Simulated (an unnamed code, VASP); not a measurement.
# C: VASP beside the unnamed code

```
C
1.0
     4.88953    0.00000    0.00000
    -1.22238    8.78496    0.00000
     0.00000    0.00000   22.74747
C
12
Direct
  0.01936 0.07745 0.17584
  0.51936 0.07745 0.17584
  0.27420 0.09681 0.20595
  0.77420 0.09681 0.20595
  0.28388 0.13553 0.26618
  0.78388 0.13553 0.26618
  0.03863 0.15452 0.29551
  0.53863 0.15452 0.29551
  0.04887 0.19548 0.35836
  0.54887 0.19548 0.35836
  0.30317 0.21270 0.38455
  0.80317 0.21270 0.38455
```

Alike in both runs: task single point; functional LDA; k mesh 6 × 3 × 1; occupations gaussian, width 0.1 eV; no spin polarisation.

|  | VASP | unnamed code |
| --- | --- | --- |
| version | VASP 6.6.1 | unnamed code |
| potentials or method | VASP PAW LDA potentials, release 64 (C) | scalar-relativistic, plane waves, PAW |
| plane-wave cutoff (eV) | 520 | 420 |
| valence electrons in the cell | 48 | 48 |

The unnamed code gave:

```
gap on the k mesh at the Fermi level (eV) : 0.10
least direct gap on the mesh (eV)         : 0.10
rms of the force components (eV/Å)        : 0.979
```

Q: What did VASP give for the same quantities?

A: gap on the k mesh at the Fermi level (eV): 0.10; least direct gap on the mesh (eV): 0.10; rms of the force components (eV/Å): 0.973.

LDA's correlation is that of Perdew and Zunger in VASP and of Perdew and Wang (1992) in the unnamed code. Atom by atom the forces differ by 0.022 eV/Å (rms over components).

How long it took:

- unnamed code: 28 s of wall time on 1 thread of an Arm Neoverse V2, started by `dft run input.yaml --threads 1 --pin off --max-ram 3072MiB --backend cpu --events-out ev --progress --plain --runs-dir out`.

Each time is that of a single run on a shared host, so it is rough. A run may also have computed things that aren't shown. The unnamed code was a development build.
